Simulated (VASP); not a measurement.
TiO2: single point with PBE+D3(BJ)

The system is TiO2, a slab with vacuum.

```
Ti O
1.0
     2.75500    0.00000    0.00000
    -1.37750    2.38590    0.00000
     0.00000    0.00000   32.00000
Ti O
1 2
Direct
  0.00000 0.00000 0.50000
  0.33333 0.66667 0.53706
  0.33333 0.66667 0.46294
```

| Item | Value |
| --- | --- |
| Program | VASP 6.6.1 |
| Task | single point |
| Functional | PBE |
| Dispersion | D3(BJ) |
| Potentials or basis | VASP PAW PBE potentials, release 64 (Ti_sv, O) |
| Cutoff | 520 eV |
| k mesh | 12 × 12 × 1 |
| Occupations | gaussian, width 0.02 eV |
| Spin | no spin polarisation |

The largest force is 1.076 eV/Å and the band gap on the k mesh is 1.51 eV (least direct gap 1.64 eV). The dispersion energy per atom is -0.156 eV.

Forces in eV/Å, atoms in the order of the input:
```
Ti   0.000  0.000  0.000
O    0.000  0.000 -1.076
O    0.000  0.000  1.076
```

Levels at points of the mesh, in eV from the valence-band top:
| k point | band 8 | band 9 | band 10 | band 11 | band 12 | band 13 | band 14 | band 15 | band 16 | band 17 |
| --- | --- | --- | --- | --- | --- | --- | --- | --- | --- | --- |
| (0.00, 0.00, 0.00) | -2.18 | -2.18 | -0.96 | -0.96 | -0.38 | 3.26 | 4.54 | 4.54 | 4.93 | 4.93 |
| (0.50, 0.00, 0.00) | -3.30 | -2.80 | -2.39 | -0.85 | -0.32 | 1.93 | 4.76 | 4.91 | 5.79 | 6.44 |

Run time: 120 s on 1 thread of Intel Xeon 8481C, with other jobs on the host, peak memory 0.33 GiB.
